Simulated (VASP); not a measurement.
# ScAlN2 (R-3m) in VASP: settings compared

ScAlN2 is run at these levels: PBE, r2SCAN; tasks: single point.

All numbers are computed with VASP 6.6.1; they aren't measurements. Logs are shortened: lines on timing, memory, paths and dates and some standing lists are left out, and cuts for length are marked.

## 1. The cell of the first run

The structure is trigonal, space group R-3m (No. 166). Conventional cell: a = 3.037 Å, b = 3.037 Å, c = 14.746 Å, α = 90.00°, β = 90.00°, γ = 120.00°. Within 2.9 Å of Sc (site symmetry -3m) lie 6 N at 2.20 Å. Within 2.8 Å of Al (site symmetry -3m) lie 6 N at 2.09 Å. Within 2.8 Å of N (site symmetry 3m) lie 3 Al at 2.09 Å and 3 Sc at 2.20 Å.

## 2. Single point, PBE

Contents of INCAR:

```
  ALGO = Normal
  EDIFF = 1E-7
  ENCUT = 520
  GGA = PE
  ISIF = 2
  ISMEAR = 0
  LASPH = T
  LCHARG = T
  LELF = T
  LREAL = F
  LVHAR = T
  LWAVE = F
  NBANDS = 20
  NELM = 60
  PREC = Accurate
  SIGMA = 0.01
```

Contents of KPOINTS:

```
k-points
0
Gamma
  10 10 10
```

Contents of POSCAR:

```
ScAlN2
1.0
    1.5184655394      0.8766864879      4.9153867990
   -1.5184655394      0.8766864879      4.9153867990
    0.0000000000     -1.7533729759      4.9153867990
Sc Al N
1 1 2
Direct
    1.0000000000      0.0000000000      0.0000000000
    0.5000000000      0.5000000000      0.5000000000
    0.2433103314      0.2433103314      0.2433103314
    0.7566896686      0.7566896686      0.7566896686
```

Potentials or basis: VASP PAW PBE potentials, release 64 (Sc_sv, Al, N).

The run is started by

```sh
cat potpaw_PBE.64/Sc_sv/POTCAR potpaw_PBE.64/Al/POTCAR potpaw_PBE.64/N/POTCAR > POTCAR
mpirun -np 1 vasp_std > vasp.out
```

OUTCAR:

```text
EDIFF = 1E-7
   ENCUT = 520
   GGA = PE
   ISIF = 2
   ISMEAR = 0
   LASPH = T
   LREAL = F
   NELM = 60
   PREC = Accurate

 ion  position               nearest neighbor table
   1  0.000  0.000  0.000-   4 2.20   4 2.20   3 2.20   3 2.20   4 2.20   3 2.20   2 3.02   2 3.02
                             2 3.02   2 3.02   2 3.02   2 3.02
   2  0.500  0.500  0.500-   3 2.09   3 2.09   4 2.09   4 2.09   3 2.09   4 2.09   1 3.02   1 3.02
                             1 3.02   1 3.02   1 3.02   1 3.02
   3  0.243  0.243  0.243-   2 2.09   2 2.09   2 2.09   1 2.20   1 2.20   1 2.20
   4  0.757  0.757  0.757-   2 2.09   2 2.09   2 2.09   1 2.20   1 2.20   1 2.20

  LATTYP: Found a trigonal (rhomboedric) cell.
 ALAT       =     5.2187492923
 COS(alpha) =     0.8306804879

  Lattice vectors:

 A1 = (   1.5184655394,   0.8766864879,   4.9153867990)
 A2 = (  -1.5184655394,   0.8766864879,   4.9153867990)
 A3 = (   0.0000000000,  -1.7533729759,   4.9153867990)

Analysis of symmetry for initial positions (statically):
=====================================================================
 Subroutine PRICEL returns:
 Original cell was already a primitive cell.

 Routine SETGRP: Setting up the symmetry group for a
 trigonal (rhombohedral) supercell.

 Subroutine GETGRP returns: Found 12 space group operations
 (whereof 12 operations were pure point group operations)
 out of a pool of 12 trial point group operations.

The static configuration has the point symmetry D_3d.

Analysis of symmetry for dynamics (positions and initial velocities):
=====================================================================
 Subroutine PRICEL returns:
 Original cell was already a primitive cell.

 Routine SETGRP: Setting up the symmetry group for a
 trigonal (rhombohedral) supercell.

 Subroutine GETGRP returns: Found 12 space group operations
 (whereof 12 operations were pure point group operations)
 out of a pool of 12 trial point group operations.

The dynamic configuration has the point symmetry D_3d.

 Subroutine INISYM returns: Found 12 space group operations
 (whereof 12 operations are pure point group operations),
 and found     1 'primitive' translations

----------------------------------------------------------------------------------------

                                     Primitive cell

  volume of cell :      39.2607

  direct lattice vectors                    reciprocal lattice vectors
     1.518465539  0.876686488  4.915386799     0.329279781  0.190109770  0.067814263
    -1.518465539  0.876686488  4.915386799    -0.329279781  0.190109770  0.067814263
     0.000000000 -1.753372976  4.915386799     0.000000000 -0.380219540  0.067814263

  length of vectors
     5.218749292  5.218749292  5.218749292     0.386219721  0.386219721  0.386219721

  position of ions in fractional coordinates (direct lattice)
     0.000000000  0.000000000  0.000000000
     0.500000000  0.500000000  0.500000000
     0.243310331  0.243310331  0.243310331
     0.756689669  0.756689669  0.756689669

  ion indices of the primitive-cell ions
   primitive index   ion index
                 1           1
                 2           2
                 3           3
                 4           4

----------------------------------------------------------------------------------------

 KPOINTS: k-points

Automatic generation of k-mesh.
 Grid dimensions read from file:
 generate k-points for:   10   10   10

 Generating k-lattice:

  Cartesian coordinates                     Fractional coordinates (reciprocal lattice)
     0.032927978  0.019010977  0.006781426     0.100000000  0.000000000 -0.000000000
    -0.032927978  0.019010977  0.006781426     0.000000000  0.100000000 -0.000000000
     0.000000000 -0.038021954  0.006781426     0.000000000  0.000000000  0.100000000

  Length of vectors
     0.038621972  0.038621972  0.038621972

  Shift w.r.t. Gamma in fractional coordinates (k-lattice)
     0.000000000  0.000000000  0.000000000

 Subroutine IBZKPT returns following result:
 ===========================================

 Found    116 irreducible k-points:

 Following reciprocal coordinates:
            Coordinates               Weight
  0.000000  0.000000  0.000000      1.000000
  0.100000  0.000000  0.000000      6.000000
  0.200000  0.000000  0.000000      6.000000
  0.300000  0.000000  0.000000      6.000000
  0.400000  0.000000  0.000000      6.000000
  0.500000  0.000000  0.000000      3.000000
[... 16 lines left out ...]
  0.300000  0.300000  0.000000      6.000000
  0.400000  0.300000  0.000000     12.000000
 [... further k-points ...]
   k-points           NKPTS =    116   k-points in BZ     NKDIM =    116   number of bands    NBANDS=     20
   number of dos      NEDOS =    301   number of ions     NIONS =      4
   total plane-waves  NPLWV =  64000
   dimension x,y,z NGX =    40 NGY =   40 NGZ =   40
   dimension x,y,z NGXF=    80 NGYF=   80 NGZF=   80
   ions per type =               1   1   2
   NGX,Y,Z   is equivalent  to a cutoff of  12.74, 12.74, 12.74 a.u.
   NGXF,Y,Z  is equivalent  to a cutoff of  25.48, 25.48, 25.48 a.u.
 SYSTEM =  unknown system
   PREC   = accura    normal or accurate (medium, high low for compatibility)
   ISTART =      0    job   : 0-new  1-cont  2-samecut
   ICHARG =      2    charge: 1-file 2-atom 10-const
   ISPIN  =      1    spin polarized calculation?
   LNONCOLLINEAR =      F non collinear calculations
   LSORBIT =      F    spin-orbit coupling
   LASPH  =      T    aspherical Exc in radial PAW
   ENCUT  =  520.0 eV  38.22 Ry    6.18 a.u.   9.70  9.70  9.70*2*pi/ulx,y,z
   NELM   =     60;   NELMIN=  2; NELMDL= -5     # of ELM steps
   EDIFF  = 0.1E-06   stopping-criterion for ELM
   LREAL  =      F    real-space projection
   EDIFFG = 0.1E-05   stopping-criterion for IOM
   NSW    =      0    number of steps for IOM
   IBRION =     -1    ionic relax: 0-MD 1-quasi-New 2-CG
   NFREE  =      0    steps in history (QN), initial steepest desc. (CG)
   ISIF   =      2    stress and relaxation
   ISYM   =      2    0-nonsym 1-usesym 2-fastsym
   POTIM  = 0.5000    time-step for ionic-motion
   TEBEG  =    0.0;   TEEND  =   0.0 temperature during run
   PSTRESS=    0.0 pullay stress
   NELECT =      24.0000    total number of electrons
   NUPDOWN=      -1.0000    fix difference up-down
   EMIN   =  10.00;   EMAX   =-10.00  energy-range for DOS
   EFERMI =   0.00;   METHOD = LEGACY
   ISMEAR =     0;   SIGMA  =   0.01  broadening in eV -4-tet -1-fermi 0-gaus
   EFERMI_NEDOS =   21; number of points for ismear=-14 and -15
   IALGO  =     38    algorithm
   IMIX   =      4    mixing-type and parameters
     AMIX     =   0.40;   BMIX     =  1.00
     AMIX_MAG =   1.60;   BMIX_MAG =  1.00
  volume/ion in A,a.u.               =       9.82        66.24
  Fermi-wavevector in a.u.,A,eV,Ry     =   1.389395  2.625577 26.264951  1.930419
  Thomas-Fermi vector in A             =   2.513430
   LORBIT       =      0    0 simple, 1 ext, 2 COOP (PROOUT), +10 PAW based schemes
   GGA     = PE    functional components
   LHFCALC =     F    Hartree Fock is set to
   AEXX    =    0.0000 exact exchange contribution
   IVDW    =     0    specifies the selected vdW correction
   LEPSILON=     F    determine dielectric tensor
   LRPA    =     F    only Hartree local field effects (RPA)
 non-spin polarized calculation
 Gauss-broadening in eV      SIGMA  =   0.01
  energy-cutoff  :      520.00
  volume of cell :       39.26
 maximum number of plane-waves:      1075
   NGX = 19   NGY = 19   NGZ = 19

 number of electron      23.9999999 magnetization

 Free energy of the ion-electron system (eV)
  ---------------------------------------------------
  ext. energy  EPLUGINS =         0.00000000
  ---------------------------------------------------
  free energy    TOTEN  =       -32.58170083 eV

  energy without entropy =      -32.58170083  energy(sigma->0) =      -32.58170083

 E-fermi :   7.9068     XC(G=0): -12.1027

 val. band max:        7.6993957749   @ k =   0.0000   0.0000   0.0000
 cond. band min:       8.4388076431   @ k =   0.5000   0.5000   0.0000
 fundamental gap:      0.7394118682
 Fermi energy:         7.9068105574

 k-point     1 :       0.0000    0.0000    0.0000
  band No.  band energies     occupation
      1     -40.6523      2.00000
      2     -19.4839      2.00000
      3     -18.9994      2.00000
      4     -18.9994      2.00000
      5      -8.2356      2.00000
      6      -5.3108      2.00000
[... 12 lines left out ...]
     19      13.4733      0.00000
     20      18.9875      0.00000

 k-point     2 :       0.1000    0.0000    0.0000
  band No.  band energies     occupation
      1     -40.6420      2.00000
      2     -19.4649      2.00000
      3     -19.0757      2.00000
      4     -19.0145      2.00000
      5      -8.0648      2.00000
      6      -5.3198      2.00000
[... 12 lines left out ...]
     19      14.5125      0.00000
     20      18.3558      0.00000

 k-point     3 :       0.2000    0.0000    0.0000
  band No.  band energies     occupation
      1     -40.6150      2.00000
      2     -19.4153      2.00000
      3     -19.2699      2.00000
      4     -19.0539      2.00000
      5      -7.5950      2.00000
      6      -5.3265      2.00000
[... 12 lines left out ...]
     19      15.7576      0.00000
     20      17.7926      0.00000

 k-point     4 :       0.3000    0.0000    0.0000
  band No.  band energies     occupation
      1     -40.5813      2.00000
      2     -19.5032      2.00000
      3     -19.3501      2.00000
      4     -19.1020      2.00000
      5      -6.9585      2.00000
      6      -5.2903      2.00000
[... 12 lines left out ...]
     19      16.6713      0.00000
     20      17.8724      0.00000

 k-point     5 :       0.4000    0.0000    0.0000
  band No.  band energies     occupation
      1     -40.5540      2.00000
      2     -19.6829      2.00000
      3     -19.2989      2.00000
      4     -19.1406      2.00000
      5      -6.3987      2.00000
      6      -5.1869      2.00000
[... 12 lines left out ...]
     19      17.1070      0.00000
     20      17.6896      0.00000

 k-point     6 :       0.5000    0.0000    0.0000
  band No.  band energies     occupation
      1     -40.5434      2.00000
      2     -19.7503      2.00000
      3     -19.2790      2.00000
      4     -19.1552      2.00000
      5      -6.1846      2.00000
      6      -5.1057      2.00000
[... 12 lines left out ...]
     19      17.0171      0.00000
     20      17.8734      0.00000

 k-point     7 :       0.1000    0.1000   -0.0000
  band No.  band energies     occupation
      1     -40.6420      2.00000
      2     -19.4654      2.00000
      3     -19.0757      2.00000
      4     -19.0145      2.00000
      5      -8.0480      2.00000
      6      -5.3501      2.00000
[... 12 lines left out ...]
     19      14.5603      0.00000
     20      18.2764      0.00000
[... 277 lines left out ...]
 k-point    20 :      -0.4000    0.2000    0.0000
  band No.  band energies     occupation
      1     -40.5350      2.00000
      2     -19.6568      2.00000
      3     -19.3265      2.00000
      4     -19.2646      2.00000
      5      -5.8551      2.00000
      6      -5.2216      2.00000
[... 12 lines left out ...]
     19      17.4055      0.00000
     20      18.1635      0.00000

 k-point    21 :      -0.3000    0.2000   -0.0000
  band No.  band energies     occupation
      1     -40.5435      2.00000
      2     -19.6261      2.00000
      3     -19.2967      2.00000
      4     -19.2724      2.00000
      5      -6.0068      2.00000
      6      -5.3491      2.00000
[... 12 lines left out ...]
     19      17.0633      0.00000
     20      17.9042      0.00000

 k-point    22 :      -0.2000    0.2000    0.0000
  band No.  band energies     occupation
      1     -40.5657      2.00000
      2     -19.5362      2.00000
      3     -19.3238      2.00000
      4     -19.1967      2.00000
      5      -6.5799      2.00000
      6      -5.3494      2.00000
[... 12 lines left out ...]
     19      17.1890      0.00000
     20      17.5564      0.00000

 k-point    23 :       0.3000    0.3000    0.0000
  band No.  band energies     occupation
      1     -40.5813      2.00000
      2     -19.5036      2.00000
      3     -19.3518      2.00000
      4     -19.1022      2.00000
      5      -6.7792      2.00000
      6      -5.5328      2.00000
[... 12 lines left out ...]
     19      15.3349      0.00000
     20      17.9816      0.00000

 k-point    24 :       0.4000    0.3000    0.0000
  band No.  band energies     occupation
      1     -40.5624      2.00000
      2     -19.5956      2.00000
      3     -19.3180      2.00000
      4     -19.1627      2.00000
      5      -6.3431      2.00000
      6      -5.5118      2.00000
[... 12 lines left out ...]
     19      15.7239      0.00000
     20      18.4805      0.00000

 [... further k-points ...]
[... 5 lines left out ...]
  --------------------------------------------------------------------------------------
  -------------------------------------------------------------------------------------
  Total        1.0959682      1.0959682      0.9501873      0.0000000     -0.0000000      0.0000000
  in kB       44.7249997     44.7249997     38.7758760      0.0000000     -0.0000000      0.0000000
  external PRESSURE =      42.7419585 kB  Pullay stress =       0.0000000 kB

 VOLUME and BASIS-vectors are now :
 -----------------------------------------------------------------------------
  energy-cutoff  :      520.00
  volume of cell :       39.26
      direct lattice vectors                 reciprocal lattice vectors
     1.518465539  0.876686488  4.915386799     0.329279781  0.190109770  0.067814263
    -1.518465539  0.876686488  4.915386799    -0.329279781  0.190109770  0.067814263
     0.000000000 -1.753372976  4.915386799     0.000000000 -0.380219540  0.067814263

 POSITION                                       TOTAL-FORCE (eV/Angst)
 -----------------------------------------------------------------------------------
      0.00000      0.00000      0.00000        -0.000000      0.000000      0.000000
      0.00000     -0.00000      7.37308         0.000000      0.000000      0.000000
      0.00000     -0.00000      3.58789        -0.000000      0.000000     -0.022617
      0.00000     -0.00000     11.15827        -0.000000     -0.000000      0.022617
 -----------------------------------------------------------------------------------
    total drift:                                0.000000      0.000000      0.000000

  FREE ENERGIE OF THE ION-ELECTRON SYSTEM (eV)
  ---------------------------------------------------
  free  energy   TOTEN  =       -32.5817008287 eV

  energy  without entropy=      -32.5817008287  energy(sigma->0) =      -32.58170083
```

It took 5.1 min on 1 thread of Intel Xeon 6975P-C, shared host; peak memory 0.3 GiB.

What came out:

```yaml
Free_energy: -32.5817 eV
Pressure: 4.3 GPa
Largest_force: 0.023 eV/Å
Band_gap_on_the_k_mesh: 0.74 eV, indirect (least direct gap 2.58 eV)
```

Forces in eV/Å, atoms in the order of the input:
```
Sc   0.000  0.000  0.000
Al   0.000  0.000  0.000
N    0.000  0.000 -0.023
N    0.000  0.000  0.023
```

Levels at points of the mesh, in eV from the valence-band top:
```csv
k point,band 10,band 11,band 12,band 13,band 14,band 15
"(0.00, 0.00, 0.00)",-0.35,-0.35,0.00,3.04,3.22,3.22
"(0.50, 0.00, 0.00)",-3.17,-1.81,-1.09,2.10,5.30,5.47
"(0.50, 0.50, 0.00)",-2.27,-2.24,-1.84,0.74,4.91,5.30
"(0.50, 0.50, 0.50)",-1.95,-0.93,-0.93,2.98,3.39,3.39
```

A k mesh can miss the band edges.

(Part 1 of 2 ends here.)
